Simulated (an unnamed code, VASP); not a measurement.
Be2Pd: VASP beside the unnamed code

```
Be Pd
1.0
     5.15341    0.00000    0.00000
     0.00000    5.15341    0.00000
     0.00000    0.00000    3.40777
Be Pd
4 2
Direct
  0.30434 0.30434 0.00000
  0.19566 0.80434 0.50000
  0.69566 0.69566 0.00000
  0.80434 0.19566 0.50000
  0.00000 0.00000 0.00000
  0.50000 0.50000 0.50000
```

Alike in both runs: functional PBE; k mesh 4 × 4 × 6; occupations gaussian, width 0.1 eV; no spin polarisation.

The unnamed code relaxed the structure, and its values are those at the end. VASP's run is a single point on that final structure, the one shown.

```csv
,VASP,unnamed code
version,VASP 6.6.1,unnamed code
potentials or method,"VASP PAW PBE potentials, release 64 (Be, Pd)","scalar-relativistic, plane waves, PAW"
plane-wave cutoff (eV),520,420
valence electrons in the cell,28,44
```

```tsv
	VASP	unnamed code	unnamed code less VASP
gap on the k mesh at the Fermi level (eV)	none	none	-
pressure (GPa)	0.3	0.2	-0.09
rms of the force components (eV/Å)	0.003	0.001	-0.0021
```

A gap of «none» marks a metal or a gap that the smearing closes. VASP's potentials hold 28 valence electrons a cell and the unnamed code's 44, so a difference there can come from the potentials and not from the codes.

Cost of the runs:

|  | VASP | unnamed code |
| --- | --- | --- |
| wall time | not given | 12 s |
| run on | 1 core | 1 thread |
| processor | AMD EPYC 7R43 (Zen 3) | Intel Xeon 6975P-C (Granite Rapids) |
| launch command | `mpirun -np 1 vasp_std > vasp.out` | `dft run input.yaml --threads 1 --pin off --max-ram 2560MiB --backend cpu --events-out ev --progress --plain --runs-dir out` |

Each time is that of a single run on a shared host, so it is rough. The unnamed code's time covers its whole relaxation, of 8 steps. The unnamed code was a development build.
